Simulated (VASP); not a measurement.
Input of a VASP 6.6.1 run:

File INCAR:

```
SYSTEM = CoSi
GGA      = PS             ! functional
ISPIN    = 2              ! spin polarisation
MAGMOM   = 2 -2 2 -2 0 0 0 0 ! initial moments
LORBIT   = 11             ! projections on sites
LDAU     = .TRUE.         ! DFT+U
LDAUTYPE = 2            
LDAUL    = 2 -1           ! shell
LDAUU    = 4 0            ! U, eV
LDAUJ    = 0 0          
ISMEAR   = 0              ! smearing method
SIGMA    = 0.03           ! smearing width, eV
LWAVE    = .FALSE.        ! write WAVECAR
LCHARG   = .FALSE.        ! write CHGCAR
ISIF     = 2              ! what is computed and relaxed
NSW      = 120            ! ionic steps
PREC     = Accurate       ! precision mode
LASPH    = .TRUE.         ! aspherical terms in the spheres
LREAL    = .FALSE.        ! projectors in reciprocal space
ALGO     = Normal         ! electronic algorithm
EDIFF    = 1E-7           ! SCF threshold, eV
NELM     = 200            ! most SCF steps
GGA_COMPAT= .FALSE.      
IBRION   = 2              ! ionic algorithm
EDIFFG   = -0.002         ! ionic threshold
NELMIN   = 4            
ENCUT    = 540            ! plane-wave cutoff, eV
EFERMI   = MIDGAP       
LMAXMIX  = 4              ! l up to which the mixer works
KPAR     = 2
```

File KPOINTS:

```
Automatic mesh
0
Gamma
  5 5 5
  0 0 0
```

POSCAR

```
CoSi
1.0
    4.4380000000      0.0000000000      0.0000000000
    0.0000000000      4.4380000000      0.0000000000
    0.0000000000      0.0000000000      4.4380000000
Co Si
4 4
Direct
    0.8556880000      0.6343650000      0.3570250000
    0.6573600000      0.3604270000      0.8587620000
    0.3423650000      0.8909480000      0.6327320000
    0.1462770000      0.1504610000      0.1313290000
    0.1709160000      0.3447530000      0.6639600000
    0.3149720000      0.6435540000      0.1402480000
    0.6828020000      0.1622770000      0.3068500000
    0.8440610000      0.8275040000      0.8299800000
```

Potentials or basis: VASP PAW PBE potentials, release 64 (Co, Si).

Run with:

```console
$ cat potpaw_PBE.64/Co/POTCAR potpaw_PBE.64/Si/POTCAR > POTCAR
$ mpirun -np 2 vasp_std > vasp.out
```

Estimate the energy gained by relaxing.

66.4 meV/atom.

Predict the band gap on the k mesh.

0.19 eV (least direct gap 0.26 eV).

What does it give for the net moment?

0.00 μB per cell.

Final structure:
```cif
data_structure
_symmetry_space_group_name_H-M 'P 1'
_symmetry_Int_Tables_number 1
_cell_length_a 4.4380
_cell_length_b 4.4380
_cell_length_c 4.4380
_cell_angle_alpha 90.000
_cell_angle_beta 90.000
_cell_angle_gamma 90.000
_cell_volume 87.41
loop_
_atom_site_label
_atom_site_type_symbol
_atom_site_fract_x
_atom_site_fract_y
_atom_site_fract_z
_atom_site_occupancy
Co1 Co 0.85882 0.64019 0.34769 1
Co2 Co 0.64479 0.36338 0.84768 1
Co3 Co 0.35882 0.86339 0.63252 1
Co4 Co 0.14480 0.14017 0.13254 1
Si1 Si 0.16078 0.34534 0.64728 1
Si2 Si 0.34283 0.65823 0.14728 1
Si3 Si 0.66079 0.15824 0.33295 1
Si4 Si 0.84281 0.84534 0.83295 1
```

Caveat: the cell differs from its parent crystal (atoms moved at random); the antiferromagnetic order is the one typed at the start, and another may lie lower; the U is typed as a test and isn't derived for this compound. The state reached can hang on the start; a lower one may exist.

Cost: the PBEsol+U relaxation behind this (8 atoms in its input) took 21 min of wall time on 2 MPI ranks of AMD EPYC 9R45 (Zen 5). The host was shared, so the time is rough.
